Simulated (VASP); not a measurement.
# CrCuO2 (R-3m) in VASP: notebook

The runs below take CrCuO2 through single point, with PBE+U.

Program: VASP 6.6.1. These are calculated values, not measurements. Logs are shortened: lines on timing, memory, paths and dates and some standing lists are left out, and cuts for length are marked.

**1. The cell of the first run**

Symmetry: R-3m, No. 166, trigonal system. Conventional cell: a = 3.037 Å, b = 3.037 Å, c = 17.248 Å, α = 90.00°, β = 90.00°, γ = 120.00°. Cr (site symmetry -3m) has 6 O at 2.02 Å within 2.7 Å. Cu (site symmetry -3m) has 2 O at 1.88 Å within 2.5 Å. Within 2.5 Å of O (site symmetry 3m) lie 1 Cu at 1.88 Å and 3 Cr at 2.02 Å.

**2. Single point, PBE+U, collinear spin, antiferromagnetic start**

INCAR reads:

```
SYSTEM = CrCuO2
PREC = Accurate ; ENCUT = 600
EDIFF = 1E-6 ; ISMEAR = 0
SIGMA = 0.05 ; LREAL = .FALSE.
LASPH = .TRUE. ; NELM = 200
ALGO = Normal ; ISIF = 2
LWAVE = .FALSE. ; LCHARG = .FALSE.
ISPIN = 2 ; MAGMOM = 4 -4 1 -1 0 0 0 0
LORBIT = 11 ; LMAXMIX = 4
LDAU = .TRUE. ; LDAUTYPE = 2
LDAUL = 2 2 -1 ; LDAUU = 3.7 4 0
LDAUJ = 0 0 0 ; LDAUPRINT = 1
GGA = PE ; NBANDS = 49
GGA_COMPAT = .FALSE.
```

KPOINTS reads:

```
regular mesh
0
G
  3 5 3
  0 0 0
```

POSCAR reads:

```
CrCuO2
1.0
   -4.5558494029     -2.6303208791      0.0000000000
    1.5186164676     -2.6303208791      0.0000000000
    1.5186164676      0.8767736264      5.7494745595
Cr Cu O
2 2 4
Direct
    0.5000000000      0.0000000000      1.5000000000
    1.0000000000      0.5000000000      1.5000000000
    0.0000000000      0.0000000000      0.0000000000
    0.5000000000      0.5000000000      0.0000000000
    0.1087997125      0.0000000000      0.3263991375
    0.8912002875      0.0000000000      2.6736008625
    0.6087997125      0.5000000000      0.3263991375
    1.3912002875      0.5000000000      2.6736008625
```

Potentials or basis: VASP PAW PBE potentials, release 64 (Cr_pv, Cu, O).

Command:

```sh
cat potpaw_PBE.64/Cr_pv/POTCAR potpaw_PBE.64/Cu/POTCAR potpaw_PBE.64/O/POTCAR > POTCAR
mpirun -np 1 vasp_std > vasp.out
```

OUTCAR:

```text
SYSTEM = CrCuO2
   PREC = Accurate
   ENCUT = 600
   EDIFF = 1E-6
   ISMEAR = 0
   LREAL = .FALSE.
   LASPH = .TRUE.
   NELM = 200
   ISIF = 2
   ISPIN = 2
   LORBIT = 11
   GGA = PE

 ion  position               nearest neighbor table
   1  0.500  0.000  0.500-   8 2.02   7 2.02   7 2.02   8 2.02   5 2.02   6 2.02   2 3.04   2 3.04
                             2 3.04   2 3.04
   2  0.000  0.500  0.500-   6 2.02   5 2.02   5 2.02   6 2.02   7 2.02   8 2.02   1 3.04   1 3.04
                             1 3.04   1 3.04
   3  0.000  0.000  0.000-   5 1.88   6 1.88
   4  0.500  0.500  0.000-   7 1.88   8 1.88
   5  0.109  0.000  0.326-   3 1.88   2 2.02   2 2.02   1 2.02
   6  0.891  0.000  0.674-   3 1.88   2 2.02   2 2.02   1 2.02
   7  0.609  0.500  0.326-   4 1.88   1 2.02   1 2.02   2 2.02
   8  0.391  0.500  0.674-   4 1.88   1 2.02   1 2.02   2 2.02

  LATTYP: Found a simple monoclinic cell.
 ALAT       =     5.2606417583
 B/A-ratio  =     0.5773502692
 C/A-ratio  =     1.1426246286
 COS(beta)  =    -0.2917260183

  Lattice vectors:

 A1 = (  -4.5558494029,  -2.6303208791,   0.0000000000)
 A2 = (   1.5186164676,  -2.6303208791,   0.0000000000)
 A3 = (   1.5186164676,   0.8767736264,   5.7494745595)

Analysis of symmetry for initial positions (statically):
=====================================================================
 Subroutine PRICEL returns following result:

  LATTYP: Found a trigonal (rhomboedric) cell.
 ALAT       =     6.0109388350
 COS(alpha) =     0.8723438953
[... 12 lines left out ...]
 Subroutine GETGRP returns: Found  4 space group operations
 (whereof  4 operations were pure point group operations)
 out of a pool of  4 trial point group operations.

The static configuration has the point symmetry C_2h.

Analysis of symmetry for dynamics (positions and initial velocities):
=====================================================================
 Subroutine PRICEL returns following result:

  LATTYP: Found a trigonal (rhomboedric) cell.
 ALAT       =     6.0109388350
 COS(alpha) =     0.8723438953
[... 12 lines left out ...]
 Subroutine GETGRP returns: Found  4 space group operations
 (whereof  4 operations were pure point group operations)
 out of a pool of  4 trial point group operations.

The dynamic configuration has the point symmetry C_2h.

Analysis of structural, dynamic, and magnetic symmetry:
=====================================================================
 Subroutine PRICEL returns following result:

  LATTYP: Found a trigonal (rhomboedric) cell.
 ALAT       =     6.0109388350
 COS(alpha) =     0.8723438953
[... 12 lines left out ...]
 Subroutine GETGRP returns: Found  4 space group operations
 (whereof  4 operations were pure point group operations)
 out of a pool of  4 trial point group operations.

The overall configuration has the point symmetry C_2h.

 Subroutine INISYM returns: Found  4 space group operations
 (whereof  4 operations are pure point group operations),
 and found     2 'primitive' translations

----------------------------------------------------------------------------------------

                                     Primitive cell

  volume of cell :      45.9320

  direct lattice vectors                    reciprocal lattice vectors
     1.518616468  0.876773626  5.749474560     0.329247055  0.190090876  0.057976312
    -1.518616468  0.876773626  5.749474560    -0.329247055  0.190090876  0.057976312
    -0.000000000 -1.753547253  5.749474560     0.000000000 -0.380181752  0.057976312

  length of vectors
     6.010938835  6.010938835  6.010938835     0.384576933  0.384576933  0.384576933

  position of ions in fractional coordinates (direct lattice)
     0.500000000  0.500000000  0.500000000
     0.000000000  0.000000000  0.000000000
     0.108799712  0.108799713  0.108799713
     0.891200288  0.891200287  0.891200287

  ion indices of the primitive-cell ions
   primitive index   ion index
                 1           1
                 2           3
                 3           5
                 4           6

----------------------------------------------------------------------------------------

 KPOINTS: regular mesh

Automatic generation of k-mesh.
 Grid dimensions read from file:
 generate k-points for:    3    5    3

 Generating k-lattice:

  Cartesian coordinates                     Fractional coordinates (reciprocal lattice)
    -0.054874509 -0.031681813  0.019325437     0.333333333 -0.000000000 -0.000000000
[... 47 lines left out ...]
   ENCUT  =  600.0 eV  44.10 Ry    6.64 a.u.  10.51  6.07 12.01*2*pi/ulx,y,z
   NELM   =    200;   NELMIN=  2; NELMDL= -5     # of ELM steps
   EDIFF  = 0.1E-05   stopping-criterion for ELM
   LREAL  =      F    real-space projection
   EDIFFG = 0.1E-04   stopping-criterion for IOM
   NSW    =      0    number of steps for IOM
   IBRION =     -1    ionic relax: 0-MD 1-quasi-New 2-CG
   NFREE  =      0    steps in history (QN), initial steepest desc. (CG)
   ISIF   =      2    stress and relaxation
   ISYM   =      2    0-nonsym 1-usesym 2-fastsym
   POTIM  = 0.5000    time-step for ionic-motion
   TEBEG  =    0.0;   TEEND  =   0.0 temperature during run
   PSTRESS=    0.0 pullay stress
   NELECT =      70.0000    total number of electrons
   NUPDOWN=      -1.0000    fix difference up-down
   EMIN   =  10.00;   EMAX   =-10.00  energy-range for DOS
   EFERMI =   0.00;   METHOD = LEGACY
   ISMEAR =     0;   SIGMA  =   0.05  broadening in eV -4-tet -1-fermi 0-gaus
   EFERMI_NEDOS =   21; number of points for ismear=-14 and -15
   IALGO  =     38    algorithm
   IMIX   =      4    mixing-type and parameters
     AMIX     =   0.40;   BMIX     =  1.00
     AMIX_MAG =   1.60;   BMIX_MAG =  1.00
  volume/ion in A,a.u.               =      11.48        77.49
  Fermi-wavevector in a.u.,A,eV,Ry     =   1.495291  2.825691 30.421219  2.235897
  Thomas-Fermi vector in A             =   2.607455
   LORBIT       =     11    0 simple, 1 ext, 2 COOP (PROOUT), +10 PAW based schemes
 LDA+U is selected, type is set to LDAUTYPE =  2
   angular momentum for each species LDAUL =     2    2   -1
   U (eV)           for each species LDAUU =   3.7  4.0  0.0
   J (eV)           for each species LDAUJ =   0.0  0.0  0.0
   GGA     = PE    functional components
   LHFCALC =     F    Hartree Fock is set to
   AEXX    =    0.0000 exact exchange contribution
   IVDW    =     0    specifies the selected vdW correction
   LEPSILON=     F    determine dielectric tensor
   LRPA    =     F    only Hartree local field effects (RPA)
 spin polarized calculation
 Gauss-broadening in eV      SIGMA  =   0.05
  energy-cutoff  :      600.00
  volume of cell :       91.86
 maximum number of plane-waves:      3083
 NGX is ok and might be reduce to    42
   NGX = 21   NGY = 13   NGZ = 25

 number of electron      69.9999941 magnetization       0.0000000

atom =   1  type =  1  l = 2

 onsite density matrix

spin component  1
[... 116 lines left out ...]
  o =  0.8548  v =  0.0020 -0.0063 -0.9999 -0.0109  0.0012  0.0000  0.0000  0.0000  0.0000  0.0000      0.0000  0.0000  0.0000  0.0000  0.0000  0.0000  0.0000  0.0000  0.0000  0.0000
  o =  0.8637  v =  0.0000  0.0000  0.0000  0.0000  0.0000 -0.0014  0.0056 -0.9999  0.0098 -0.0008      0.0000  0.0000  0.0000  0.0000  0.0000  0.0000  0.0000  0.0000  0.0000  0.0000
  o =  0.9493  v =  0.0000  0.0000  0.0000  0.0000  0.0000  0.5000  0.0075  0.0000 -0.0043 -0.8660      0.0000  0.0000  0.0000  0.0000  0.0000  0.0000  0.0000  0.0000  0.0000  0.0000
  o =  0.9493  v =  0.0000  0.0000  0.0000  0.0000  0.0000  0.8656  0.0164 -0.0012  0.0285  0.4997      0.0000  0.0000  0.0000  0.0000  0.0000  0.0000  0.0000  0.0000  0.0000  0.0000
  o =  0.9494  v =  0.4989 -0.0567 -0.0000  0.0328 -0.8642  0.0000  0.0000  0.0000  0.0000  0.0000      0.0000  0.0000  0.0000  0.0000  0.0000  0.0000  0.0000  0.0000  0.0000  0.0000
  o =  0.9494  v =  0.8659  0.0092  0.0021  0.0159  0.4999  0.0000  0.0000  0.0000  0.0000  0.0000      0.0000  0.0000  0.0000  0.0000  0.0000  0.0000  0.0000  0.0000  0.0000  0.0000
  o =  0.9621  v =  0.0328  0.8642  0.0000 -0.4989 -0.0567  0.0000  0.0000  0.0000  0.0000  0.0000      0.0000  0.0000  0.0000  0.0000  0.0000  0.0000  0.0000  0.0000  0.0000  0.0000
  o =  0.9630  v =  0.0000  0.0000  0.0000  0.0000  0.0000  0.0284 -0.4997 -0.0113 -0.8655  0.0164      0.0000  0.0000  0.0000  0.0000  0.0000  0.0000  0.0000  0.0000  0.0000  0.0000
  o =  0.9653  v =  0.0159 -0.4999  0.0126 -0.8658  0.0092  0.0000  0.0000  0.0000  0.0000  0.0000      0.0000  0.0000  0.0000  0.0000  0.0000  0.0000  0.0000  0.0000  0.0000  0.0000
  o =  0.9666  v =  0.0000  0.0000  0.0000  0.0000  0.0000  0.0043 -0.8660 -0.0000  0.5000 -0.0075      0.0000  0.0000  0.0000  0.0000  0.0000  0.0000  0.0000  0.0000  0.0000  0.0000

 number of electron      69.9999941 magnetization      -0.0000000

 Free energy of the ion-electron system (eV)
  ---------------------------------------------------
  ext. energy  EPLUGINS =         0.00000000
  ---------------------------------------------------
  free energy    TOTEN  =       -51.24847331 eV

  energy without entropy =      -51.24847331  energy(sigma->0) =      -51.24847331

 E-fermi :   4.8616     XC(G=0): -11.2554

 val. band max:        4.6075449692   @ k =   0.0000   0.4000   0.3333
 cond. band min:       6.9259882676   @ k =   0.3333  -0.0000  -0.0000
 fundamental gap:      2.3184432984
 Fermi energy:         4.8616090620

 spin component 1

 k-point     1 :       0.0000    0.0000    0.0000
  band No.  band energies     occupation
      1     -39.4808      1.00000
      2     -39.4116      1.00000
      3     -39.3966      1.00000
      4     -36.5034      1.00000
      5     -36.4362      1.00000
      6     -36.2920      1.00000
[... 739 lines left out ...]
     46      11.9280      0.00000
     47      12.5054      0.00000
 Fermi energy:         4.8616090620

 spin component 2

 k-point     1 :       0.0000    0.0000    0.0000
  band No.  band energies     occupation
      1     -39.4808      1.00000
      2     -39.4116      1.00000
      3     -39.3966      1.00000
      4     -36.5034      1.00000
      5     -36.4362      1.00000
      6     -36.2920      1.00000
[... 739 lines left out ...]
     46      11.9280      0.00000
     47      12.5054      0.00000
 [bands above 47 left out]

------------------------ aborting loop because EDIFF is reached ----------------------------------------

  FORCE on cell =-STRESS in cart. coord.  units (eV):
  Direction    XX          YY          ZZ          XY          YZ          ZX
  --------------------------------------------------------------------------------------
  -------------------------------------------------------------------------------------
  Total        0.6515325      0.9159897     -1.1155682     -0.2290267     -0.0910707     -0.1577125
  in kB       11.3632264     15.9755639    -19.4563664     -3.9944014     -1.5883422     -2.7506266
  external PRESSURE =       2.6274746 kB  Pullay stress =       0.0000000 kB

 VOLUME and BASIS-vectors are now :
 -----------------------------------------------------------------------------
  energy-cutoff  :      600.00
  volume of cell :       91.86
      direct lattice vectors                 reciprocal lattice vectors
    -4.555849403 -2.630320879  0.000000000    -0.164623528 -0.095045438  0.057976312
     1.518616468 -2.630320879  0.000000000     0.164623528 -0.285136314  0.000000000
     1.518616468  0.876773626  5.749474560     0.000000000  0.000000000  0.173928937

 POSITION                                       TOTAL-FORCE (eV/Angst)
 -----------------------------------------------------------------------------------
     -1.51862     -0.87677      2.87474        -0.000000      0.000000      0.000000
      1.51862     -0.87677      2.87474         0.000000     -0.000000      0.000000
      0.00000      0.00000      0.00000        -0.000000     -0.000000      0.000000
     -1.51862     -2.63032      0.00000         0.000000     -0.000000      0.000000
     -0.00000      0.00000      1.87662         0.031646      0.018271     -0.566981
     -3.03723     -1.75355      3.87285        -0.031646     -0.018271      0.566981
     -1.51862     -2.63032      1.87662         0.031646      0.018271     -0.566981
     -0.00000     -1.75355      3.87285        -0.031646     -0.018271      0.566981
 -----------------------------------------------------------------------------------
    total drift:                               -0.000000      0.000000     -0.000000

  FREE ENERGIE OF THE ION-ELECTRON SYSTEM (eV)
  ---------------------------------------------------
  free  energy   TOTEN  =       -51.2484733109 eV

  energy  without entropy=      -51.2484733109  energy(sigma->0) =      -51.24847331

 total charge

# of ion       s       p       d       tot
------------------------------------------
    1        0.293   6.328   3.973  10.594
    2        0.293   6.328   3.973  10.594
    3        0.394   0.274   9.351  10.019
    4        0.394   0.274   9.351  10.019
    5        1.547   3.499   0.000   5.047
    6        1.547   3.499   0.000   5.047
    7        1.547   3.499   0.000   5.047
    8        1.547   3.499   0.000   5.047
--------------------------------------------------
tot          7.563  27.201  26.648  61.412

 magnetization (x)

# of ion       s       p       d       tot
------------------------------------------
    1        0.022   0.027   2.891   2.939
    2       -0.022  -0.027  -2.891  -2.939
    3       -0.005  -0.001   0.011   0.005
    4        0.005   0.001  -0.011  -0.005
    5        0.001   0.012   0.000   0.013
    6        0.001   0.012   0.000   0.013
    7       -0.001  -0.012   0.000  -0.013
    8       -0.001  -0.012   0.000  -0.013
--------------------------------------------------
tot          0.000   0.000   0.000   0.000
```

Wall time 4.2 min (1 thread of AMD EPYC 7R43 (Zen 3), shared host); peak memory 0.27 GiB.

Results:

| Property | Result |
| --- | --- |
| Free energy | -51.2485 eV |
| Pressure | 0.3 GPa |
| Largest force | 0.568 eV/Å |
| Band gap on the k mesh | 2.32 eV |
| Net moment | 0.00 μB per cell |
| Site moments | Cr +2.94, -2.94; Cu +0.01, -0.01; O +0.01, -0.01 (each value once) μB |
| Valence electrons inside the program's atomic spheres | Cr 10.59; Cu 10.02; O 5.05 |

Forces in eV/Å, atoms in the order of the input:
```
Cr   0.000  0.000  0.000
Cr   0.000  0.000  0.000
Cu   0.000  0.000  0.000
Cu   0.000  0.000  0.000
O    0.032  0.018 -0.567
O   -0.032 -0.018  0.567
O    0.032  0.018 -0.567
O   -0.032 -0.018  0.567
```

Stress tensor (GPa, compression positive):
```
 1.14 -0.40 -0.28
-0.40  1.60 -0.16
-0.28 -0.16 -1.95
```

Levels at points of the mesh, in eV from the valence-band top:
Spin up:
| k point | band 33 | band 34 | band 35 | band 36 | band 37 | band 38 |
| --- | --- | --- | --- | --- | --- | --- |
| (0.00, 0.00, 0.00) | -1.27 | -1.22 | -0.07 | 2.55 | 3.26 | 3.43 |
Spin down:
| k point | band 32 | band 33 | band 34 | band 35 | band 36 | band 37 | band 38 | band 39 |
| --- | --- | --- | --- | --- | --- | --- | --- | --- |
| (0.00, 0.00, 0.00) | -1.47 | -1.27 | -1.22 | -0.07 | 2.55 | 3.26 | 3.43 | 3.88 |

Eigenvalues of the final occupation matrices:
| site | spin | trace | eigenvalues |
| --- | --- | --- | --- |
| site 1 d | 1 | 3.45 | 0.29 0.31 0.95 0.95 0.95 |
| site 1 d | 2 | 0.55 | 0.04 0.05 0.05 0.21 0.21 |
| site 2 d | 1 | 0.55 | 0.04 0.05 0.05 0.21 0.21 |
| site 2 d | 2 | 3.45 | 0.29 0.31 0.95 0.95 0.95 |
| site 3 d | 1 | 4.69 | 0.86 0.95 0.95 0.96 0.97 |
| site 3 d | 2 | 4.68 | 0.85 0.95 0.95 0.96 0.97 |
| site 4 d | 1 | 4.68 | 0.85 0.95 0.95 0.96 0.97 |
| site 4 d | 2 | 4.69 | 0.86 0.95 0.95 0.96 0.97 |

Caveat: an odd mesh through Γ misses points on the zone boundary, where band edges can lie.

**3. Single point, PBE+U, collinear spin, antiferromagnetic start (11.25 Å³/atom)**

This run uses another cell than the first one, of 11.25 Å³/atom.

INCAR reads:

```
ALGO = Normal
EDIFF = 1E-6
ENCUT = 600
GGA = PE
GGA_COMPAT = F
ISIF = 2
ISMEAR = 0
ISPIN = 2
KPAR = 4
LASPH = T
LCHARG = F
LDAU = T
LDAUJ = 0 0 0
LDAUL = 2 2 -1
LDAUPRINT = 1
LDAUTYPE = 2
LDAUU = 3.7 4 0
LMAXMIX = 4
LORBIT = 11
LREAL = F
LWAVE = F
MAGMOM = 2.76 -2.76 0 0 0.05 0.05 -0.05 -0.05
NBANDS = 49
NELM = 200
PREC = Accurate
SIGMA = 0.05
```

KPOINTS reads:

```
k-points
0
Gamma
  8 8 8
```

POSCAR reads:

```
CrCuO2
1.0
    1.5054045623     -0.8691457293     11.4663199082
    0.0000000000      1.7382914586     11.4663199082
   -1.5054045623     -0.8691457293     11.4663199082
Cr Cu O
2 2 4
Direct
    0.2500000000      0.2500000000      0.2500000000
    0.7500000000      0.7500000000      0.7500000000
    0.0000000000      0.0000000000      0.0000000000
    0.5000000000      0.5000000000      0.5000000000
    0.0542702203      0.0542702203      0.0542702203
    0.4457297796      0.4457297796      0.4457297796
    0.5542702203      0.5542702203      0.5542702203
    0.9457297797      0.9457297797      0.9457297797
```

Potentials or basis: VASP PAW PBE potentials, release 64 (Cr_pv, Cu, O).

Command:

```sh
cat potpaw_PBE.64/Cr_pv/POTCAR potpaw_PBE.64/Cu/POTCAR potpaw_PBE.64/O/POTCAR > POTCAR
mpirun -np 4 vasp_std > vasp.out
```

Wall time 67 min (4 MPI ranks of Intel Xeon Platinum 8259CL at 2.50GHz (Skylake/Cascade Lake), shared host); peak memory 2.5 GiB.

Results (log left out):

```yaml
Free_energy: -51.2347 eV
Pressure: 3.4 GPa
Largest_force: 0.527 eV/Å
Band_gap_on_the_k_mesh: 2.34 eV
Net_moment: 0.00 μB per cell
Site_moments: Cr +2.96, -2.96; Cu +0.00; O +0.04, -0.04 (each value once) μB
Valence_electrons_inside_the_program's_atomic_spheres: Cr 10.64; Cu 10.03; O 5.06
```

Forces on the atoms (eV/Å):
```
Cr   0.000  0.000  0.000
Cr   0.000  0.000  0.000
Cu   0.000  0.000  0.000
Cu   0.000  0.000  0.000
O    0.000  0.000 -0.527
O    0.000  0.000  0.527
O    0.000  0.000 -0.527
O    0.000  0.000  0.527
```

Stress tensor (GPa, compression positive):
```
4.88 0.00 0.00
0.00 4.88 0.00
0.00 0.00 0.49
```

Levels at points of the mesh, in eV from the valence-band top:
Spin up:
| k point | band 33 | band 34 | band 35 | band 36 | band 37 | band 38 |
| --- | --- | --- | --- | --- | --- | --- |
| (0.00, 0.00, 0.00) | -1.18 | -0.76 | -0.76 | 2.57 | 3.73 | 3.73 |
| (0.50, 0.00, 0.00) | -1.18 | -0.21 | -0.02 | 3.11 | 3.14 | 3.69 |
| (0.50, 0.50, 0.00) | -1.16 | -0.12 | -0.09 | 3.01 | 3.26 | 3.69 |
| (0.50, 0.50, 0.50) | -1.06 | -1.03 | -1.03 | 3.12 | 3.18 | 3.74 |
Spin down:
```tsv
k point	band 33	band 34	band 35	band 36	band 37	band 38
(0.00, 0.00, 0.00)	-1.18	-0.76	-0.76	2.57	3.73	3.73
(0.50, 0.00, 0.00)	-1.18	-0.21	-0.02	3.11	3.14	3.69
(0.50, 0.50, 0.00)	-1.16	-0.12	-0.09	3.01	3.26	3.69
(0.50, 0.50, 0.50)	-1.06	-1.03	-1.03	3.12	3.18	3.74
```

Eigenvalues of the final occupation matrices:
```csv
site,spin,trace,eigenvalues
site 1 d,1,3.47,0.31 0.31 0.95 0.95 0.95
site 1 d,2,0.56,0.04 0.05 0.05 0.21 0.21
site 2 d,1,0.56,0.04 0.05 0.05 0.21 0.21
site 2 d,2,3.47,0.31 0.31 0.95 0.95 0.95
site 3 d,1,4.69,0.86 0.95 0.95 0.96 0.96
site 3 d,2,4.69,0.86 0.95 0.95 0.96 0.96
site 4 d,1,4.69,0.86 0.95 0.95 0.96 0.96
site 4 d,2,4.69,0.86 0.95 0.95 0.96 0.96
```

Caveat: the cell stands under pressure.
